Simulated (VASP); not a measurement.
**Mo: electric field gradients with PBE**

The system is Mo.

```
CELL_PARAMETERS angstrom
0.00000 2.89072 2.89072
2.89072 0.00000 2.89072
2.89072 2.89072 0.00000
ATOMIC_POSITIONS crystal
Mo 0.00000 0.00000 0.00000
Mo 0.25000 0.25000 0.25000
```

This isn't the form of Mo at room conditions, which is bcc.

* Program: VASP 6.6.1
* Task: electric field gradients
* Functional: PBE
* Potentials or basis: VASP PAW PBE potentials, release 64 (Mo_sv)
* Cutoff: 400 eV
* k mesh: 11 × 11 × 11
* Occupations: fermi-dirac, width 0.05 eV
* Spin: collinear spin, zero start
* Starting moments: [0.0, 0.0] μB
* Dipole correction: no
* Further INCAR settings: ALGO = Normal; EDIFF = 1e-08; NBANDS = 25

```
Pressure                                              : -5.1 GPa
Band gap on the k mesh                                : zero (filled and empty bands overlap)
Net moment                                            : 0.00 μB per cell
Largest electric field gradient by atom               : under 0.05 V/Å² on every atom
Valence electrons inside the program's atomic spheres : Mo 12.66
```

Levels at points of the mesh, in eV from the Fermi level:
Spin up:
```
           k point  band 10  band 11  band 12  band 13  band 14  band 15  band 16  band 17  band 18  band 19
(0.00, 0.00, 0.00)    -2.02    -2.02    -1.27    -1.27    -1.27     1.25     1.25     1.25     4.10     4.10
```
Spin down:
| k point | band 12 | band 13 | band 14 | band 15 | band 16 | band 17 |
| --- | --- | --- | --- | --- | --- | --- |
| (0.00, 0.00, 0.00) | -1.27 | -1.27 | -1.27 | 1.25 | 1.25 | 1.25 |

Run time: 99 s on 1 thread of Intel Xeon 8481C, on a shared host, peak memory 0.21 GiB.

Caveat: the cell stands under tension.
